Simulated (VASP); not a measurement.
# Mn in VASP: further runs, part 3 of 3

VASP 6.6.1. Earlier steps stand in the parts before.

### Step 6. Electric field gradients, PBE, collinear spin, ferromagnetic start (volume scaled by 0.96)

The input, INCAR:

```
SYSTEM = Mn
ALGO = Normal
EDIFF = 1E-8
ENCUT = 520
GGA = PE
ISIF = 2
ISMEAR = -1
ISPIN = 2
LASPH = .TRUE.
LCHARG = .FALSE.
LEFG = .TRUE.
LMAXMIX = 4
LORBIT = 11
LREAL = .FALSE.
LWAVE = .FALSE.
MAGMOM = 4 4
NBANDS = 24
NELM = 150
PREC = Accurate
SIGMA = 0.05
```

The input, KPOINTS:

```
k-points
0
G
  13 13 13
  0 0 0
```

The input, POSCAR:

```
Mn
1.0
    0.0000000000      2.4422782556      2.4422782556
    2.4422782556      0.0000000000      2.4422782556
    2.4422782556      2.4422782556      0.0000000000
Mn
2
Direct
    0.0000000000      0.0000000000      0.0000000000
    0.2500000000      0.2500000000      0.2500000000
```

Potentials or basis: VASP PAW PBE potentials, release 64 (Mn_pv).

Started as:

```bash
$ cat potpaw_PBE.64/Mn_pv/POTCAR > POTCAR
$ mpirun -np 1 vasp_std > vasp.out
```

OUTCAR:

```text
SYSTEM = Mn
   EDIFF = 1E-8
   ENCUT = 520
   GGA = PE
   ISIF = 2
   ISMEAR = -1
   ISPIN = 2
   LASPH = .TRUE.
   LORBIT = 11
   LREAL = .FALSE.
   NELM = 150
   PREC = Accurate

 ion  position               nearest neighbor table
   1  0.000  0.000  0.000-   2 2.12   2 2.12   2 2.12   2 2.12
   2  0.250  0.250  0.250-   1 2.12   1 2.12   1 2.12   1 2.12

  LATTYP: Found a face centered cubic cell.
 ALAT       =     4.8845565112

  Lattice vectors:

 A1 = (   0.0000000000,   2.4422782556,   2.4422782556)
 A2 = (   2.4422782556,   0.0000000000,   2.4422782556)
 A3 = (   2.4422782556,   2.4422782556,   0.0000000000)

Analysis of symmetry for initial positions (statically):
=====================================================================
 Subroutine PRICEL returns:
 Original cell was already a primitive cell.

 Routine SETGRP: Setting up the symmetry group for a
 face centered cubic supercell.

 Subroutine GETGRP returns: Found 48 space group operations
 (whereof 24 operations were pure point group operations)
 out of a pool of 48 trial point group operations.

The static configuration has the point symmetry T_d .
 The point group associated with its full space group is O_h .

Analysis of symmetry for dynamics (positions and initial velocities):
=====================================================================
 Subroutine PRICEL returns:
 Original cell was already a primitive cell.

 Routine SETGRP: Setting up the symmetry group for a
 face centered cubic supercell.

 Subroutine GETGRP returns: Found 48 space group operations
 (whereof 24 operations were pure point group operations)
 out of a pool of 48 trial point group operations.

The dynamic configuration has the point symmetry T_d .
 The point group associated with its full space group is O_h .

Analysis of structural, dynamic, and magnetic symmetry:
=====================================================================
 Subroutine PRICEL returns:
 Original cell was already a primitive cell.

 Routine SETGRP: Setting up the symmetry group for a
 face centered cubic supercell.

 Subroutine GETGRP returns: Found 48 space group operations
 (whereof 24 operations were pure point group operations)
 out of a pool of 48 trial point group operations.

The overall configuration has the point symmetry T_d .
 The point group associated with its full space group is O_h .

 Subroutine INISYM returns: Found 48 space group operations
 (whereof 24 operations are pure point group operations),
 and found     1 'primitive' translations

----------------------------------------------------------------------------------------

                                     Primitive cell

  volume of cell :      29.1350

  direct lattice vectors                    reciprocal lattice vectors
     0.000000000  2.442278256  2.442278256    -0.204726877  0.204726877  0.204726877
     2.442278256  0.000000000  2.442278256     0.204726877 -0.204726877  0.204726877
     2.442278256  2.442278256  0.000000000     0.204726877  0.204726877 -0.204726877

  length of vectors
     3.453903032  3.453903032  3.453903032     0.354597353  0.354597353  0.354597353

  position of ions in fractional coordinates (direct lattice)
     0.000000000  0.000000000  0.000000000
[... 106 lines left out ...]
   IVDW    =     0    specifies the selected vdW correction
   LEPSILON=     F    determine dielectric tensor
   LRPA    =     F    only Hartree local field effects (RPA)
 spin polarized calculation
  energy-cutoff  :      520.00
  volume of cell :       29.14
 maximum number of plane-waves:       801
 NGX is ok and might be reduce to    28
   NGX = 13   NGY = 13   NGZ = 13

 number of electron      26.0000004 magnetization       0.0011164

 number of electron      26.0000004 magnetization      -0.0000475

 Free energy of the ion-electron system (eV)
  ---------------------------------------------------
  ext. energy  EPLUGINS =         0.00000000
  ---------------------------------------------------
  free energy    TOTEN  =       -15.15801177 eV

  energy without entropy =      -15.14466344  energy(sigma->0) =      -15.15133760

 E-fermi :   6.4815     XC(G=0): -11.9097

 val. band max:        6.4585180074   @ k =  -0.3846   0.4615   0.0769
 cond. band min:       6.4838153639   @ k =  -0.3846   0.3846   0.0000
 fundamental gap:      0.0252973565
 Fermi energy:         6.4814928099

 spin component 1

 k-point     1 :       0.0000    0.0000    0.0000
  band No.  band energies     occupation
      1     -41.4486      1.00000
      2     -41.4486      1.00000
      3     -41.4486      1.00000
      4     -40.6520      1.00000
      5     -40.6520      1.00000
      6     -40.6520      1.00000
[... 637 lines left out ...]
     23      23.9154      0.00000
     24      25.1938      0.00000

 [... further k-points ...]

 spin component 2

 k-point     1 :       0.0000    0.0000    0.0000
  band No.  band energies     occupation
      1     -41.4486      1.00000
      2     -41.4486      1.00000
      3     -41.4486      1.00000
      4     -40.6520      1.00000
      5     -40.6520      1.00000
      6     -40.6520      1.00000
[... 637 lines left out ...]
     23      23.9154      0.00000
     24      25.1937      0.00000

 [... further k-points ...]
[... 5 lines left out ...]
  --------------------------------------------------------------------------------------
  -------------------------------------------------------------------------------------
  Total        1.3000603      1.3000603      1.3000603      0.0000000      0.0000000     -0.0000000
  in kB       71.4921969     71.4921969     71.4921969      0.0000000      0.0000000     -0.0000000
  external PRESSURE =      71.4921969 kB  Pullay stress =       0.0000000 kB

 VOLUME and BASIS-vectors are now :
 -----------------------------------------------------------------------------
  energy-cutoff  :      520.00
  volume of cell :       29.14
      direct lattice vectors                 reciprocal lattice vectors
     0.000000000  2.442278256  2.442278256    -0.204726877  0.204726877  0.204726877
     2.442278256  0.000000000  2.442278256     0.204726877 -0.204726877  0.204726877
     2.442278256  2.442278256  0.000000000     0.204726877  0.204726877 -0.204726877

 POSITION                                       TOTAL-FORCE (eV/Angst)
 -----------------------------------------------------------------------------------
      0.00000      0.00000      0.00000         0.000000      0.000000      0.000000
      1.22114      1.22114      1.22114        -0.000000     -0.000000     -0.000000
 -----------------------------------------------------------------------------------
    total drift:                                0.000000      0.000000      0.000000

  FREE ENERGIE OF THE ION-ELECTRON SYSTEM (eV)
  ---------------------------------------------------
  free  energy   TOTEN  =       -15.1580117675 eV

  energy  without entropy=      -15.1446634356  energy(sigma->0) =      -15.15133760

 Electric field gradients (V/A^2)
---------------------------------------------------------------------
 ion       V_xx      V_yy      V_zz      V_xy      V_xz      V_yz
---------------------------------------------------------------------
   1       0.000    -0.000    -0.000    -0.003    -0.003    -0.003
   2       0.000     0.000    -0.000    -0.003    -0.003    -0.003
---------------------------------------------------------------------

 Electric field gradients after diagonalization (V/A^2)
 (convention: |V_zz| > |V_xx| > |V_yy|)
----------------------------------------------------------------------
 ion       V_xx      V_yy      V_zz     asymmetry (V_yy - V_xx)/ V_zz
----------------------------------------------------------------------
   1       0.003     0.003    -0.007       0.000
   2       0.003     0.003    -0.007       0.000
----------------------------------------------------------------------

           NMR quadrupolar parameters

 Cq : quadrupolar parameter    Cq=e*Q*V_zz/h
 eta: asymmetry parameters     (V_yy - V_xx)/ V_zz
 Q  : nuclear electric quadrupole moment in mb (millibarn)
----------------------------------------------------------------------
 ion       Cq(MHz)       eta       Q (mb)
----------------------------------------------------------------------
   1      -0.000       0.000       1.000
   2      -0.000       0.000       1.000
----------------------------------------------------------------------

 total charge

# of ion       s       p       d       tot
------------------------------------------
    1        0.494   6.275   5.352  12.121
    2        0.494   6.275   5.352  12.121
--------------------------------------------------
tot          0.989  12.550  10.704  24.242

 magnetization (x)

# of ion       s       p       d       tot
------------------------------------------
    1       -0.000  -0.000  -0.000  -0.000
    2       -0.000  -0.000  -0.000  -0.000
--------------------------------------------------
tot         -0.000  -0.000  -0.000  -0.000
```

OSZICAR:

```text
N       E                     dE             d eps       ncg     rms          rms(c)
DAV:   1     0.271665532889E+03    0.27167E+03   -0.15255E+04  8184   0.144E+03
DAV:   2    -0.177738918609E+01   -0.27344E+03   -0.26104E+03  8160   0.396E+02
DAV:   3    -0.125500974797E+02   -0.10773E+02   -0.10716E+02  9472   0.920E+01
DAV:   4    -0.126691699061E+02   -0.11907E+00   -0.11906E+00  8968   0.938E+00
DAV:   5    -0.126716929802E+02   -0.25231E-02   -0.25231E-02  9504   0.138E+00    0.227E+01
DAV:   6    -0.145320089140E+02   -0.18603E+01   -0.55833E+00  8920   0.236E+01    0.607E+00
DAV:   7    -0.150658929200E+02   -0.53388E+00   -0.45032E-01  8800   0.610E+00    0.449E+00
DAV:   8    -0.151586980031E+02   -0.92805E-01   -0.74705E-02  9040   0.262E+00    0.145E+00
DAV:   9    -0.151577592313E+02    0.93877E-03   -0.15542E-02  9248   0.101E+00    0.686E-01
DAV:  10    -0.151575063953E+02    0.25284E-03   -0.31656E-03  9104   0.581E-01    0.287E-01
DAV:  11    -0.151579600851E+02   -0.45369E-03   -0.78417E-04  8896   0.312E-01    0.871E-02
DAV:  12    -0.151580129801E+02   -0.52895E-04   -0.57169E-05  8976   0.811E-02    0.135E-02
DAV:  13    -0.151580130987E+02   -0.11861E-06   -0.22978E-06  9072   0.150E-02    0.837E-03
DAV:  14    -0.151580121304E+02    0.96827E-06   -0.34171E-07  9224   0.554E-03    0.490E-03
DAV:  15    -0.151580117722E+02    0.35820E-06   -0.10633E-07  9488   0.337E-03    0.509E-04
DAV:  16    -0.151580117675E+02    0.47148E-08   -0.32926E-09  4816   0.590E-04
   1 F= -.15158012E+02 E0= -.15151338E+02  d E =-.133483E-01  mag=     0.0000
```

stdout:

```text
POSCAR found type information on POSCAR Mn
 POSCAR found :  1 types and       2 ions
 scaLAPACK will be used
 LDA part: xc-table for (Slater+PW92), standard interpolation
 POSCAR, INCAR and KPOINTS ok, starting setup
 FFT: planning ... GRIDC
 FFT: planning ... GRID_SOFT
 FFT: planning ... GRID
 WAVECAR not read
 entering main loop
ion   1

ion   2
```

Wall time 80 s (1 thread of Intel Xeon Platinum 8559C (Emerald Rapids), shared host); peak memory 0.22 GiB.

What came out:

```yaml
Free_energy: -15.1580 eV
Pressure: 7.1 GPa
Band_gap_on_the_k_mesh: zero (filled and empty bands overlap)
Net_moment: 0.00 μB per cell
Valence_electrons_inside_the_program's_atomic_spheres: Mn 12.12
```

Levels at points of the mesh, in eV from the Fermi level:
Spin up:
| k point | band 11 | band 12 | band 13 | band 14 | band 15 | band 16 |
| --- | --- | --- | --- | --- | --- | --- |
| (0.00, 0.00, 0.00) | -1.76 | -1.76 | 0.45 | 0.45 | 0.45 | 2.39 |
Spin down:
```csv
k point,band 10,band 11,band 12,band 13,band 14,band 15,band 16,band 17
"(0.00, 0.00, 0.00)",-1.76,-1.76,-1.76,0.45,0.45,0.45,2.39,2.39
```

Caveat: the starting moments collapsed, and a magnetic state may lie lower; without QUAD_EFG the Cq values of the log hold for a quadrupole moment of 1 mb, not for the nuclei.
